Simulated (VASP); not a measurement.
Runs of VASP 6.6.1 on BN. The structure is that of space group P6_3/mmc (No. 194), or close to it. The cells are those of the table. 

```tsv
cell	gap on the mesh (eV)	pressure (GPa)
a = 2.531, b = 2.531, c = 6.723 Å, angles 90.0, 90.0, 120.0°, 4 atoms	4.24	-4.3
a = 2.464, b = 2.464, c = 6.546 Å, angles 90.0, 90.0, 120.0°, 4 atoms	(c)	16.1
a = 2.563, b = 2.563, c = 6.808 Å, angles 90.0, 90.0, 120.0°, 4 atoms	(a)	(b)
a = 2.430, b = 2.430, c = 6.454 Å, angles 90.0, 90.0, 120.0°, 4 atoms	4.37	29.5
```

Alike in all rows: task single point; level PBE; potentials or basis VASP PAW PBE potentials, release 64 (B, N); no spin polarisation; k mesh 12 × 12 × 4; cutoff (eV) 600; smearing gaussian 0.01 eV.

Question: Fill in the values left out.

Answer: (a) 4.19; (b) -12.1; (c) 4.33.

Caveats: this functional lacks dispersion, which binds layers or chains, so the pressure and a relaxed spacing across them are unreliable; the stress differs along the axes, from -8 to 2 GPa (at least some runs); the stress differs along the axes, from 3 to 23 GPa (at least some runs); the stress differs along the axes, from -19 to 2 GPa (at least some runs); the stress differs along the axes, from 4 to 42 GPa (at least some runs).

A k mesh can miss the band edges.

Timing: 4 timed runs behind this (PBE single point; inputs of 4 atoms) needed 26 to 46 s of wall time each, on one MPI rank of Intel Xeon (Emerald Rapids) or Intel Xeon 8481C. Launch command: `mpirun -np 1 vasp_std > vasp.out`. The hosts were shared with other jobs.
